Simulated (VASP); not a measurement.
# Zr5Ti3 in VASP: a series of runs

The runs below take Zr5Ti3 through single point, with PBE.

Program: VASP 6.6.1. These are calculated values, not measurements. Logs are shortened: lines on timing, memory, paths and dates and some standing lists are left out, and cuts for length are marked.

### Step 1. The cell of the first run

The cell holds a disordered packing, 24 atoms: a = 8.094 Å, b = 7.894 Å, c = 8.125 Å, α = 90.12°, β = 85.96°, γ = 91.03°.

### Step 2. Single point, PBE

Contents of INCAR:

```
  PREC = Accurate
  ENCUT = 400
  EDIFF = 1E-6
  ISMEAR = -1
  SIGMA = 0.05
  LREAL = Auto
  LASPH = T
  NELM = 120
  ALGO = Normal
  ISIF = 2
  LWAVE = F
  LCHARG = T
  GGA = PE
  LELF = T
  LVHAR = T
  NBANDS = 162
  ISYM = -1
  GGA_COMPAT = F
```

Contents of KPOINTS:

```
explicit points
1
Reciprocal
  0.25000000   0.25000000   0.25000000 1
```

Contents of POSCAR:

```
Zr5Ti3
1.0
    8.0883500000     -0.0717440000      0.2860350000
   -0.0717440000      7.8939330000     -0.0068350000
    0.2860350000     -0.0068350000      8.1197920000
Zr Ti
15 9
Direct
    0.7860351657      0.1140408788      0.3683612709
    0.0401914769      0.4641560553      0.8184791356
    0.8226747864      0.7806607781      0.7619456304
    0.2610973769      0.1190686147      0.8196776279
    0.1206392243      0.0678141050      0.2108063198
    0.5951503652      0.7840987880      0.5091192583
    0.4901109785      0.0644521482      0.0923800310
    0.9408764659      0.4583608750      0.2115282382
    0.0419326057      0.1052296022      0.5852255885
    0.1130794645      0.7943734539      0.9940085729
    0.6719019561      0.4376349143      0.9916251252
    0.3047004015      0.4212815619      0.0801752656
    0.4109732769      0.4573325903      0.7170387033
    0.7735148360      0.4285926278      0.6079648487
    0.4212979382      0.1474940375      0.4601976462
    0.4684611303      0.7431267988      0.8858646862
    0.2382349453      0.7691556967      0.6278870994
    0.9796241955      0.7470650721      0.4130895697
    0.8646687467      0.1431845734     -0.0034185430
    0.1840797598      0.4409283472      0.4468489453
    0.3347056793      0.7531991485      0.2818565521
    0.7300162865      0.7956735279      0.1401946281
    0.5725871121      0.4623185584      0.3389956286
    0.6231619742      0.1044402705      0.7570395540
```

Potentials or basis: VASP PAW PBE potentials, release 64 (Zr_sv, Ti_sv).

Command:

```bash
$ cat potpaw_PBE.64/Zr_sv/POTCAR potpaw_PBE.64/Ti_sv/POTCAR > POTCAR
$ mpirun -np 1 vasp_std > vasp.out
```

OUTCAR:

```text
PREC = Accurate
   ENCUT = 400
   EDIFF = 1E-6
   ISMEAR = -1
   LREAL = Auto
   LASPH = T
   NELM = 120
   ISIF = 2
   GGA = PE
   ISYM = -1

 ion  position               nearest neighbor table
   1  0.786  0.114  0.368-   9 2.81   5 2.94  15 3.01  19 3.05  14 3.15  22 3.17   6 3.18   8 3.20
                            23 3.29  24 3.34  18 3.35   7 3.41
   2  0.040  0.464  0.818-  14 2.86  10 3.04  13 3.06   3 3.14  12 3.14  20 3.16  19 3.18  17 3.21
                            11 3.21   8 3.24   4 3.29   9 3.41
   3  0.823  0.781  0.762-   6 2.85  16 2.98  18 3.04  24 3.05  14 3.08  22 3.11  10 3.12   2 3.14
                             9 3.36  11 3.45
   4  0.261  0.119  0.820-   9 2.69  24 2.94  13 3.01   7 3.02  10 3.11  15 3.12  17 3.18  12 3.22
                             2 3.29   5 3.32
   5  0.121  0.068  0.211-  10 2.79  19 2.87   1 2.94   7 3.08   9 3.08  21 3.13  18 3.17  12 3.28
                             4 3.32  15 3.33   8 3.43
   6  0.595  0.784  0.509-   3 2.85  23 2.90  21 2.91  17 2.98  22 3.12  18 3.17  16 3.17   1 3.18
                            24 3.24  15 3.26  14 3.31  13 3.35
   7  0.490  0.064  0.092-  24 2.87  22 2.95   4 3.02  16 3.05  15 3.07   5 3.08  21 3.10  19 3.13
                            12 3.22  11 3.35   1 3.41  10 3.82
   8  0.941  0.458  0.212-  18 2.83  20 2.84  11 2.91  12 3.08  23 3.09  19 3.11   1 3.20   2 3.24
                            22 3.26  10 3.41  14 3.41   5 3.43
   9  0.042  0.105  0.585-   4 2.69   1 2.81  20 3.05   5 3.08  17 3.15  15 3.18  18 3.20   3 3.36
                            14 3.38   2 3.41
  10  0.113  0.794  0.994-   5 2.79  16 2.98   2 3.04  21 3.07  17 3.08   4 3.11   3 3.12  22 3.24
                             8 3.41  12 3.45   7 3.82
  11  0.672  0.438  0.992-  19 2.82  23 2.89   8 2.91  12 3.01  16 3.10  22 3.11  14 3.17  13 3.18
                             2 3.21  24 3.28   7 3.35   3 3.45
  12  0.305  0.421  0.080-  11 3.01  13 3.03  20 3.07   8 3.08  21 3.10  23 3.14   2 3.14  16 3.21
                             4 3.22   7 3.22   5 3.28  10 3.45
  13  0.411  0.457  0.717-  16 2.69  20 2.96  17 2.97   4 3.01  14 3.02  12 3.03   2 3.06  11 3.18
                            15 3.21  23 3.25  24 3.33   6 3.35
  14  0.774  0.429  0.608-  23 2.83   2 2.86  13 3.02  24 3.03   3 3.08   1 3.15  11 3.17   6 3.31
                            18 3.33   9 3.38   8 3.41  15 3.84
  15  0.421  0.147  0.460-  23 2.89   1 3.01  24 3.03  20 3.04   7 3.07   4 3.12   9 3.18  13 3.21
                             6 3.26   5 3.33  14 3.84
  16  0.468  0.743  0.886-  13 2.69  17 2.91   3 2.98  10 2.98   7 3.05  11 3.10   6 3.17  12 3.21

  17  0.238  0.769  0.628-  18 2.82  21 2.87  16 2.91  13 2.97   6 2.98  10 3.08   9 3.15   4 3.18
                             2 3.21
  18  0.980  0.747  0.413-  17 2.82   8 2.83   3 3.04   5 3.17   6 3.17   9 3.20  14 3.33   1 3.35

  19  0.865  0.143  0.997-  11 2.82  24 2.87   5 2.87   1 3.05   8 3.11   7 3.13   2 3.18
  20  0.184  0.441  0.447-   8 2.84  13 2.96  15 3.04   9 3.05  12 3.07   2 3.16
  21  0.335  0.753  0.282-  17 2.87   6 2.91  10 3.07   7 3.10  12 3.10   5 3.13
  22  0.730  0.796  0.140-   7 2.95  11 3.11   3 3.11   6 3.12   1 3.17  10 3.24   8 3.26
  23  0.573  0.462  0.339-  14 2.83  11 2.89  15 2.89   6 2.90   8 3.09  12 3.14  13 3.25   1 3.29

  24  0.623  0.104  0.757-  19 2.87   7 2.87   4 2.94  15 3.03  14 3.03   3 3.05   6 3.24  11 3.28
                            13 3.33   1 3.34

IMPORTANT INFORMATION: All symmetrisations will be switched off!
NOSYMM: (Re-)initialisation of all symmetry stuff for point group C_1.

----------------------------------------------------------------------------------------

                                     Primitive cell

  volume of cell :     517.7520

  direct lattice vectors                    reciprocal lattice vectors
     8.088350000 -0.071744000  0.286035000     0.123798747  0.001121370 -0.004360101
    -0.071744000  7.893933000 -0.006835000     0.001121370  0.126689815  0.000067141
     0.286035000 -0.006835000  8.119792000    -0.004360101  0.000067141  0.123309513

  length of vectors
     8.093724047  7.894261975  8.124831374     0.123880578  0.126694795  0.123386592

  position of ions in fractional coordinates (direct lattice)
     0.786035166  0.114040879  0.368361271
     0.040191477  0.464156055  0.818479136
     0.822674786  0.780660778  0.761945630
     0.261097377  0.119068615  0.819677628
     0.120639224  0.067814105  0.210806320
     0.595150365  0.784098788  0.509119258
[... 16 lines left out ...]
     0.572587112  0.462318558  0.338995629
     0.623161974  0.104440270  0.757039554

  ion indices of the primitive-cell ions
   primitive index   ion index
                 1           1
                 2           2
                 3           3
                 4           4
                 5           5
                 6           6
[... 16 lines left out ...]
                23          23
                24          24

----------------------------------------------------------------------------------------

 KPOINTS: explicit points

Read explicit list of k-points.

 Found      1 k-points:

 Following reciprocal coordinates:
            Coordinates               Weight
  0.250000  0.250000  0.250000      1.000000
   k-points           NKPTS =      1   k-points in BZ     NKDIM =      1   number of bands    NBANDS=    162
   number of dos      NEDOS =    301   number of ions     NIONS =     24
   total plane-waves  NPLWV = 157464
   dimension x,y,z NGX =    54 NGY =   54 NGZ =   54
   dimension x,y,z NGXF=   108 NGYF=  108 NGZF=  108
   ions per type =              15   9
   NGX,Y,Z   is equivalent  to a cutoff of  11.09, 11.37, 11.05 a.u.
   NGXF,Y,Z  is equivalent  to a cutoff of  22.18, 22.74, 22.10 a.u.
 SYSTEM =  unknown system
   PREC   = accura    normal or accurate (medium, high low for compatibility)
   ISTART =      0    job   : 0-new  1-cont  2-samecut
   ICHARG =      2    charge: 1-file 2-atom 10-const
   ISPIN  =      1    spin polarized calculation?
   LNONCOLLINEAR =      F non collinear calculations
   LSORBIT =      F    spin-orbit coupling
   LASPH  =      T    aspherical Exc in radial PAW
   ENCUT  =  400.0 eV  29.40 Ry    5.42 a.u.  13.20 12.87 13.25*2*pi/ulx,y,z
   NELM   =    120;   NELMIN=  2; NELMDL= -5     # of ELM steps
   EDIFF  = 0.1E-05   stopping-criterion for ELM
   LREAL  =      T    real-space projection
   EDIFFG = 0.1E-04   stopping-criterion for IOM
   NSW    =      0    number of steps for IOM
   IBRION =     -1    ionic relax: 0-MD 1-quasi-New 2-CG
   NFREE  =      0    steps in history (QN), initial steepest desc. (CG)
   ISIF   =      2    stress and relaxation
   ISYM   =     -1    0-nonsym 1-usesym 2-fastsym
   POTIM  = 0.5000    time-step for ionic-motion
   TEBEG  =    0.0;   TEEND  =   0.0 temperature during run
   PSTRESS=    0.0 pullay stress
   NELECT =     288.0000    total number of electrons
   NUPDOWN=      -1.0000    fix difference up-down
   EMIN   =  10.00;   EMAX   =-10.00  energy-range for DOS
   EFERMI =   0.00;   METHOD = LEGACY
   ISMEAR =    -1;   SIGMA  =   0.05  broadening in eV -4-tet -1-fermi 0-gaus
   EFERMI_NEDOS =   21; number of points for ismear=-14 and -15
   IALGO  =     38    algorithm
   IMIX   =      4    mixing-type and parameters
     AMIX     =   0.40;   BMIX     =  1.00
     AMIX_MAG =   1.60;   BMIX_MAG =  1.00
  volume/ion in A,a.u.               =      21.57       145.58
  Fermi-wavevector in a.u.,A,eV,Ry     =   1.346372  2.544274 24.663519  1.812718
  Thomas-Fermi vector in A             =   2.474209
   LORBIT       =      0    0 simple, 1 ext, 2 COOP (PROOUT), +10 PAW based schemes
   GGA     = PE    functional components
   LHFCALC =     F    Hartree Fock is set to
   AEXX    =    0.0000 exact exchange contribution
   IVDW    =     0    specifies the selected vdW correction
   LEPSILON=     F    determine dielectric tensor
   LRPA    =     F    only Hartree local field effects (RPA)
 non-spin polarized calculation
  energy-cutoff  :      400.00
  volume of cell :      517.75
 maximum number of plane-waves:      9404
 NGX is ok and might be reduce to    54

 number of electron     288.0000006 magnetization

 Free energy of the ion-electron system (eV)
  ---------------------------------------------------
  ext. energy  EPLUGINS =         0.00000000
  ---------------------------------------------------
  free energy    TOTEN  =      -194.75715900 eV

  energy without entropy =     -194.46124900  energy(sigma->0) =     -194.60920400

 E-fermi :   8.3157     XC(G=0): -11.0766

 val. band max:        8.2796446264   @ k =   0.2500   0.2500   0.2500
 cond. band min:       8.3483470080   @ k =   0.2500   0.2500   0.2500
 fundamental gap:      0.0687023816
 Fermi energy:         8.3156698078

 k-point     1 :       0.2500    0.2500    0.2500
  band No.  band energies     occupation
      1     -48.6169      2.00000
      2     -48.5495      2.00000
      3     -48.5099      2.00000
      4     -48.4932      2.00000
      5     -48.4661      2.00000
      6     -48.4554      2.00000
[... 148 lines left out ...]
    155       8.8980      0.00002
    156       8.9439      0.00001
 [bands above 156 left out]

------------------------ aborting loop because EDIFF is reached ----------------------------------------

  FORCE on cell =-STRESS in cart. coord.  units (eV):
  Direction    XX          YY          ZZ          XY          YZ          ZX
  --------------------------------------------------------------------------------------
  -------------------------------------------------------------------------------------
  Total       -0.2226418    -14.5239348     -5.2499851     -1.1822608      6.4598429      2.6159157
  in kB       -0.6889623    -44.9441424    -16.2460161     -3.6584918     19.9899065      8.0949197
  external PRESSURE =     -20.6263736 kB  Pullay stress =       0.0000000 kB

 VOLUME and BASIS-vectors are now :
 -----------------------------------------------------------------------------
  energy-cutoff  :      400.00
  volume of cell :      517.75
      direct lattice vectors                 reciprocal lattice vectors
     8.088350000 -0.071744000  0.286035000     0.123798747  0.001121370 -0.004360101
    -0.071744000  7.893933000 -0.006835000     0.001121370  0.126689815  0.000067141
     0.286035000 -0.006835000  8.119792000    -0.004360101  0.000067141  0.123309513

 POSITION                                       TOTAL-FORCE (eV/Angst)
 -----------------------------------------------------------------------------------
      6.45491      0.84132      3.21507        -0.915430     -0.195428     -0.125015
      0.52590      3.65554      6.65420         0.192753     -0.047245     -0.042649
      6.81602      6.09825      6.41682         0.580458      0.422949      0.769329
      2.33776      0.91559      6.72948         0.258832     -0.383052      0.638338
      1.03121      0.52522      1.74575         0.613294      0.587970      0.573000
      4.90316      6.14344      4.29882        -0.052742      0.295698     -0.074754
[... 16 lines left out ...]
      4.69508      3.60611      2.91319        -0.102716      0.133892     -0.129142
      5.24940      0.77456      6.32454         0.241756     -0.062694     -0.332429
 -----------------------------------------------------------------------------------
    total drift:                               -0.001385     -0.001643     -0.004431

  FREE ENERGIE OF THE ION-ELECTRON SYSTEM (eV)
  ---------------------------------------------------
  free  energy   TOTEN  =      -194.7571589996 eV

  energy  without entropy=     -194.4612490006  energy(sigma->0) =     -194.60920400
```

Wall time 2.8 min (1 thread of Intel Xeon 6975P-C (Granite Rapids), shared host); peak memory 0.39 GiB.

What came out:

| Quantity | Value |
| --- | --- |
| Free energy | -194.7572 eV |
| Pressure | -2.1 GPa |
| Largest force | 1.194 eV/Å |

Forces in eV/Å, atoms in the order of the input:
```
Zr  -0.915 -0.195 -0.125
Zr   0.193 -0.047 -0.043
Zr   0.580  0.423  0.769
Zr   0.259 -0.383  0.638
Zr   0.613  0.588  0.573
Zr  -0.053  0.296 -0.075
Zr   0.138  0.120  0.473
Zr  -0.172 -0.018  0.175
Zr  -0.568 -0.237 -0.033
Zr  -0.351 -0.836  0.067
Zr  -0.250 -0.005 -0.457
Zr  -0.212  0.120  0.519
Zr   0.089 -0.242 -1.166
Zr   0.115  0.121 -0.469
Zr  -0.056 -0.620 -0.028
Ti   0.169  0.793  0.674
Ti  -0.317  0.374 -0.120
Ti  -0.398  0.166 -0.181
Ti   0.581 -0.618 -0.464
Ti   0.355  0.158  0.221
Ti   0.004 -0.078 -0.415
Ti   0.056  0.049 -0.074
Ti  -0.103  0.134 -0.129
Ti   0.242 -0.063 -0.332
```

Stress tensor (GPa, compression positive):
```
-0.07 -0.37  0.81
-0.37 -4.49  2.00
 0.81  2.00 -1.62
```

Levels at points of the mesh, in eV from the Fermi level:
```
           k point  band 141  band 142  band 143  band 144  band 145  band 146  band 147  band 148
(0.25, 0.25, 0.25)     -0.23     -0.14     -0.08     -0.04      0.03      0.10      0.13      0.17
```

Caveat: the atoms stand as in a frame of molecular dynamics.

### Step 3. Single point, PBE

Contents of INCAR:

```
PREC     = Accurate       # precision mode
ENCUT    = 400            # plane-wave cutoff, eV
EDIFF    = 1E-6           # SCF threshold, eV
ISMEAR   = -1             # smearing method
SIGMA    = 0.05           # smearing width, eV
LREAL    = Auto         
LASPH    = T              # aspherical terms in the spheres
NELM     = 120            # most SCF steps
ALGO     = Normal         # electronic algorithm
ISIF     = 2              # what is computed and relaxed
LWAVE    = F              # write WAVECAR
LCHARG   = F              # write CHGCAR
GGA      = PE             # functional
NBANDS   = 162            # bands
ISYM     = -1           
GGA_COMPAT= F
```

KPOINTS is that of step 2.

Contents of POSCAR:

```
Zr5Ti3
1.0
    8.0883500000     -0.0717440000      0.2860350000
   -0.0717440000      7.8939330000     -0.0068350000
    0.2860350000     -0.0068350000      8.1197920000
Zr Ti
15 9
Direct
    0.7641045587      0.1175723386      0.3636058608
    0.0363290882      0.4554802573      0.8149582916
    0.8323793189      0.7905745162      0.7729393756
    0.2616450049      0.1206603812      0.8347484868
    0.1118787255      0.0857908097      0.2124763970
    0.5952802017      0.7970362307      0.5145312553
    0.4922003420      0.0625874480      0.1089539314
    0.9436746538      0.4463420274      0.2137622205
    0.0276415304      0.1034885655      0.5793252954
    0.1208944985      0.7792124309      0.9849696715
    0.6528114720      0.4280716850      0.9871096379
    0.2885470820      0.4337556610      0.0828974628
    0.4119877175      0.4615156878      0.7084522058
    0.7932015204      0.4315686617      0.6022897354
    0.4169436381      0.1446225952      0.4694765607
    0.4743548634      0.7742368393      0.9046993834
    0.2116054697      0.7842732606      0.6178712382
    0.9721302416      0.7454285609      0.4154505104
    0.8615586825      0.1433317421     -0.0288949847
    0.1886074809      0.4418548990      0.4477707973
    0.3361044240      0.7700103140      0.2593053358
    0.7469073489      0.7772800087      0.1409202434
    0.5754303159      0.4697647492      0.3429091080
    0.6261012040      0.1047165988      0.7477410604
```

Potentials or basis: VASP PAW PBE potentials, release 64 (Zr_sv, Ti_sv).

Command:

```bash
$ cat potpaw_PBE.64/Zr_sv/POTCAR potpaw_PBE.64/Ti_sv/POTCAR > POTCAR
$ mpirun -np 1 vasp_std > vasp.out
```

Run time: 2.7 min. Hardware: 1 thread of Intel Xeon 6975P-C (Granite Rapids), shared host; peak memory 0.4 GiB.

It converged, with:

- Free energy: -195.2226 eV
- Pressure: -2.2 GPa
- Largest force: 1.010 eV/Å

Forces in eV/Å, atoms in the order of the input:
```
Zr   0.026 -0.021 -0.302
Zr   0.408 -0.040  0.161
Zr   0.042  0.158  0.408
Zr  -0.017 -0.528 -0.095
Zr   0.265 -0.234  0.094
Zr  -0.398 -0.106 -0.110
Zr   0.326  0.956 -0.001
Zr  -0.711  0.088 -0.384
Zr  -0.253  0.124  0.401
Zr  -0.197 -0.036  0.511
Zr  -0.032 -0.019 -0.277
Zr   0.602 -0.155  0.085
Zr  -0.067  0.408 -0.264
Zr  -0.570  0.012 -0.585
Zr  -0.792 -0.177  0.133
Ti   0.273 -0.324 -0.154
Ti   0.563 -0.150  0.120
Ti  -0.331  0.265 -0.554
Ti   0.635 -0.511  0.141
Ti   0.470  0.201  0.054
Ti  -0.052 -0.615  0.425
Ti  -0.228  0.161  0.322
Ti  -0.229  0.310 -0.202
Ti   0.266  0.236  0.074
```

Stress tensor (GPa, compression positive):
```
-0.44 -0.66  0.88
-0.66 -4.42  1.71
 0.88  1.71 -1.78
```

Levels at points of the mesh, in eV from the Fermi level:
| k point | band 141 | band 142 | band 143 | band 144 | band 145 | band 146 | band 147 | band 148 |
| --- | --- | --- | --- | --- | --- | --- | --- | --- |
| (0.25, 0.25, 0.25) | -0.17 | -0.13 | -0.09 | -0.04 | 0.03 | 0.10 | 0.17 | 0.20 |

Caveat: the atoms stand as in a frame of molecular dynamics.
